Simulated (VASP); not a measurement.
# Si (a cell with a defect) in VASP: a series of runs, part 2 of 2

VASP 6.6.1.

## 3. Single point, LDA

INCAR

```
SYSTEM = Si
PREC = Accurate ; ENCUT = 520
EDIFF = 1E-6 ; ISMEAR = -1
SIGMA = 0.05 ; LREAL = Auto
LASPH = .TRUE. ; NELM = 80
ALGO = Normal ; ISIF = 2
LWAVE = .FALSE. ; LCHARG = .FALSE.
NBANDS = 48
```

KPOINTS

```
regular mesh
0
G
  2 2 2
  0 0 0
```

POSCAR

```
Si
1.0
    0.0000000000      5.4300000000      5.4300000000
    5.4300000000      0.0000000000      5.4300000000
    5.4300000000      5.4300000000      0.0000000000
Si
17
Direct
   -0.0055694840      0.0024979204      0.0014669228
    0.1222527222      0.1284893844      0.1278522254
    0.0009019586     -0.0013020232      0.5001230564
    0.1222464889      0.1285114295      0.6212390006
    0.0006176332      0.5008405425     -0.0015294650
    0.1218973461      0.6224076368      0.1277849947
    0.0006347296      0.5008617291      0.4999422121
    0.1251379223      0.6250868539      0.6248423254
    0.5024321055      0.0027622368      0.0016220357
    0.6253372474      0.1264809102      0.1240324383
    0.5024280403      0.0027680664      0.4930533954
    0.6286494886      0.1287359595      0.6212271333
    0.5018899709      0.4956219774      0.0011770912
    0.6283199373      0.6226279732      0.1277774504
    0.4987633456      0.5010251076      0.5000319827
    0.6283274911      0.6226369996      0.6211238477
    0.3753788163      0.8765604662      0.8739547329
```

Potentials or basis: VASP PAW LDA potentials, release 64 (Si).

On the command line:

```sh
$ cat potpaw_LDA.64/Si/POTCAR > POTCAR
$ mpirun -np 1 vasp_std > vasp.out
```

OUTCAR:

```text
SYSTEM = Si
   PREC = Accurate
   ENCUT = 520
   EDIFF = 1E-6
   ISMEAR = -1
   LREAL = Auto
   LASPH = .TRUE.
   NELM = 80
   ISIF = 2

 ion  position               nearest neighbor table
   1  0.994  0.002  0.001-  10 2.31   6 2.38   2 2.38   4 2.38  17 2.39
   2  0.122  0.128  0.128-   3 2.33   5 2.33   9 2.38   1 2.38  17 2.75
   3  0.001  0.999  0.500-  12 2.33   2 2.33   4 2.33   8 2.34
   4  0.122  0.129  0.621-   3 2.33   7 2.33  11 2.38   1 2.38  17 2.75
   5  0.001  0.501  0.998-   6 2.33  14 2.33   2 2.33   8 2.34
   6  0.122  0.622  0.128-   7 2.33   5 2.33  13 2.38   1 2.38  17 2.76
   7  0.001  0.501  0.500-   6 2.33  16 2.33   4 2.33   8 2.34
   8  0.125  0.625  0.625-   3 2.34  15 2.34   5 2.34   7 2.34
   9  0.502  0.003  0.002-  10 2.31  14 2.38   2 2.38  12 2.39  17 2.39
  10  0.625  0.126  0.124-  11 2.31   9 2.31   1 2.31  13 2.31
  11  0.502  0.003  0.493-  10 2.31  16 2.38   4 2.38  12 2.38  17 2.39
  12  0.629  0.129  0.621-   3 2.33  15 2.33  11 2.38   9 2.39  17 2.74
  13  0.502  0.496  0.001-  10 2.31   6 2.38  14 2.38  16 2.38  17 2.39
  14  0.628  0.623  0.128-  15 2.33   5 2.33  13 2.38   9 2.38  17 2.75
  15  0.499  0.501  0.500-  14 2.33  16 2.33  12 2.33   8 2.34
  16  0.628  0.623  0.621-  15 2.33   7 2.33  13 2.38  11 2.38  17 2.75
  17  0.375  0.877  0.874-  11 2.39   9 2.39  13 2.39   1 2.39  12 2.74   2 2.75   4 2.75  16 2.75
                            14 2.75   6 2.76

  LATTYP: Found a face centered cubic cell.
 ALAT       =    10.8600000000

  Lattice vectors:

 A1 = (   0.0000000000,   5.4300000000,   5.4300000000)
 A2 = (   5.4300000000,   0.0000000000,   5.4300000000)
 A3 = (   5.4300000000,   5.4300000000,   0.0000000000)

Analysis of symmetry for initial positions (statically):
=====================================================================
 Subroutine PRICEL returns:
 Original cell was already a primitive cell.

 Routine SETGRP: Setting up the symmetry group for a
 face centered cubic supercell.

 Subroutine GETGRP returns: Found  1 space group operations
 (whereof  1 operations were pure point group operations)
 out of a pool of 48 trial point group operations.

The static configuration has the point symmetry C_1 .

Analysis of symmetry for dynamics (positions and initial velocities):
=====================================================================
 Subroutine PRICEL returns:
 Original cell was already a primitive cell.

 Routine SETGRP: Setting up the symmetry group for a
 face centered cubic supercell.

 Subroutine GETGRP returns: Found  1 space group operations
 (whereof  1 operations were pure point group operations)
 out of a pool of 48 trial point group operations.

The dynamic configuration has the point symmetry C_1 .

 Subroutine INISYM returns: Found  1 space group operations
 (whereof  1 operations are pure point group operations),
 and found     1 'primitive' translations

----------------------------------------------------------------------------------------

                                     Primitive cell

  volume of cell :     320.2060

  direct lattice vectors                    reciprocal lattice vectors
     0.000000000  5.430000000  5.430000000    -0.092081031  0.092081031  0.092081031
     5.430000000  0.000000000  5.430000000     0.092081031 -0.092081031  0.092081031
[... 78 lines left out ...]
  0.000000  0.500000  0.500000      1.000000
  0.500000  0.000000  0.500000      1.000000
   k-points           NKPTS =      8   k-points in BZ     NKDIM =      8   number of bands    NBANDS=     48
   number of dos      NEDOS =    301   number of ions     NIONS =     17
   total plane-waves  NPLWV = 216000
   dimension x,y,z NGX =    60 NGY =   60 NGZ =   60
   dimension x,y,z NGXF=   120 NGYF=  120 NGZF=  120
   ions per type =              17
   NGX,Y,Z   is equivalent  to a cutoff of  12.99, 12.99, 12.99 a.u.
   NGXF,Y,Z  is equivalent  to a cutoff of  25.98, 25.98, 25.98 a.u.
 SYSTEM =  Si
   PREC   = accura    normal or accurate (medium, high low for compatibility)
   ISTART =      0    job   : 0-new  1-cont  2-samecut
   ICHARG =      2    charge: 1-file 2-atom 10-const
   ISPIN  =      1    spin polarized calculation?
   LNONCOLLINEAR =      F non collinear calculations
   LSORBIT =      F    spin-orbit coupling
   LASPH  =      T    aspherical Exc in radial PAW
   ENCUT  =  520.0 eV  38.22 Ry    6.18 a.u.  14.28 14.28 14.28*2*pi/ulx,y,z
   NELM   =     80;   NELMIN=  2; NELMDL= -5     # of ELM steps
   EDIFF  = 0.1E-05   stopping-criterion for ELM
   LREAL  =      T    real-space projection
   EDIFFG = 0.1E-04   stopping-criterion for IOM
   NSW    =      0    number of steps for IOM
   IBRION =     -1    ionic relax: 0-MD 1-quasi-New 2-CG
   NFREE  =      0    steps in history (QN), initial steepest desc. (CG)
   ISIF   =      2    stress and relaxation
   ISYM   =      2    0-nonsym 1-usesym 2-fastsym
   POTIM  = 0.5000    time-step for ionic-motion
   TEBEG  =    0.0;   TEEND  =   0.0 temperature during run
   PSTRESS=    0.0 pullay stress
   NELECT =      68.0000    total number of electrons
   NUPDOWN=      -1.0000    fix difference up-down
   EMIN   =  10.00;   EMAX   =-10.00  energy-range for DOS
   EFERMI =   0.00;   METHOD = LEGACY
   ISMEAR =    -1;   SIGMA  =   0.05  broadening in eV -4-tet -1-fermi 0-gaus
   EFERMI_NEDOS =   21; number of points for ismear=-14 and -15
   IALGO  =     38    algorithm
   IMIX   =      4    mixing-type and parameters
     AMIX     =   0.40;   BMIX     =  1.00
     AMIX_MAG =   1.60;   BMIX_MAG =  1.00
  volume/ion in A,a.u.               =      18.84       127.11
  Fermi-wavevector in a.u.,A,eV,Ry     =   0.976715  1.845724 12.979587  0.953973
  Thomas-Fermi vector in A             =   2.107356
   LORBIT       =      0    0 simple, 1 ext, 2 COOP (PROOUT), +10 PAW based schemes
   GGA     = CA    functional components
   LHFCALC =     F    Hartree Fock is set to
   AEXX    =    0.0000 exact exchange contribution
   IVDW    =     0    specifies the selected vdW correction
   LEPSILON=     F    determine dielectric tensor
   LRPA    =     F    only Hartree local field effects (RPA)
 non-spin polarized calculation
  energy-cutoff  :      520.00
  volume of cell :      320.21
 maximum number of plane-waves:      8646
 NGX is ok and might be reduce to    60

 number of electron      68.0000001 magnetization

 Free energy of the ion-electron system (eV)
  ---------------------------------------------------
  ext. energy  EPLUGINS =         0.00000000
  ---------------------------------------------------
  free energy    TOTEN  =       -97.57706935 eV

  energy without entropy =      -97.54051186  energy(sigma->0) =      -97.55879061

 E-fermi :   6.7565     XC(G=0):  -9.8497

 val. band max:        6.5706910634   @ k =   0.0000   0.0000   0.0000
 cond. band min:       6.8067004408   @ k =   0.5000   0.5000   0.0000
 fundamental gap:      0.2360093774
 Fermi energy:         6.7564803894

 k-point     1 :       0.0000    0.0000    0.0000
  band No.  band energies     occupation
      1      -6.3625      2.00000
      2      -3.8204      2.00000
      3      -3.6715      2.00000
      4      -3.6698      2.00000
      5      -3.6695      2.00000
      6      -2.8467      2.00000
[... 381 lines left out ...]
     45      10.0169      0.00000
     46      10.0193      0.00000
 [bands above 46 left out]

------------------------ aborting loop because EDIFF is reached ----------------------------------------

  FORCE on cell =-STRESS in cart. coord.  units (eV):
  Direction    XX          YY          ZZ          XY          YZ          ZX
  --------------------------------------------------------------------------------------
  -------------------------------------------------------------------------------------
  Total        3.4432107      3.4428672      3.4403888      0.0059740      0.0069555     -0.0051908
  in kB       17.2283901     17.2266711     17.2142707      0.0298913      0.0348025     -0.0259726
  external PRESSURE =      17.2231106 kB  Pullay stress =       0.0000000 kB

 VOLUME and BASIS-vectors are now :
 -----------------------------------------------------------------------------
  energy-cutoff  :      520.00
  volume of cell :      320.21
      direct lattice vectors                 reciprocal lattice vectors
     0.000000000  5.430000000  5.430000000    -0.092081031  0.092081031  0.092081031
     5.430000000  0.000000000  5.430000000     0.092081031 -0.092081031  0.092081031
     5.430000000  5.430000000  0.000000000     0.092081031  0.092081031 -0.092081031

 POSITION                                       TOTAL-FORCE (eV/Angst)
 -----------------------------------------------------------------------------------
      0.02153      5.40772      5.41332         0.005668     -0.006535     -0.006528
      1.39193      1.35807      1.36153        -0.010329     -0.004696      0.001564
      8.13860      2.72057      5.42783        -0.012092      0.012043     -0.011085
      4.07114      4.03713      1.36162         0.005018      0.010997      0.001276
      8.14126      5.42505      2.72292        -0.018861     -0.016354      0.008769
      4.07355      1.35578      4.04158         0.001543     -0.001192      0.026226
[... 9 lines left out ...]
      6.75362      6.78452      6.79274         0.014311      0.001709      0.002039
      9.50530      6.78388      6.79803        -0.000041      0.000529     -0.001922
 -----------------------------------------------------------------------------------
    total drift:                               -0.004194      0.004042     -0.009224

  FREE ENERGIE OF THE ION-ELECTRON SYSTEM (eV)
  ---------------------------------------------------
  free  energy   TOTEN  =       -97.5770693488 eV

  energy  without entropy=      -97.5405118634  energy(sigma->0) =      -97.55879061
```

It took 1.9 min on 1 thread of Intel Xeon 6975P-C (Granite Rapids), shared host; peak memory 0.37 GiB.

Results:

```yaml
Free_energy: -97.5771 eV
Pressure: 1.7 GPa
Largest_force: 0.026 eV/Å
Band_gap_on_the_k_mesh: zero (bands 34 and 35 overlap by 0.24 eV)
```

Forces on the atoms (eV/Å):
```
Si   0.006 -0.007 -0.007
Si  -0.010 -0.005  0.002
Si  -0.012  0.012 -0.011
Si   0.005  0.011  0.001
Si  -0.019 -0.016  0.009
Si   0.002 -0.001  0.026
Si   0.016  0.019  0.008
Si   0.001 -0.001  0.004
Si  -0.001  0.000  0.006
Si  -0.001  0.000  0.001
Si   0.000  0.001  0.005
Si   0.002 -0.001 -0.020
Si  -0.014  0.013 -0.014
Si  -0.001 -0.015  0.003
Si   0.013 -0.012 -0.014
Si   0.014  0.002  0.002
Si   0.000  0.001 -0.002
```

Caveat: the k points lie up to 0.50 Å⁻¹ apart.

The gap in the log of VASP goes by the Fermi energy; the results here count the filled bands.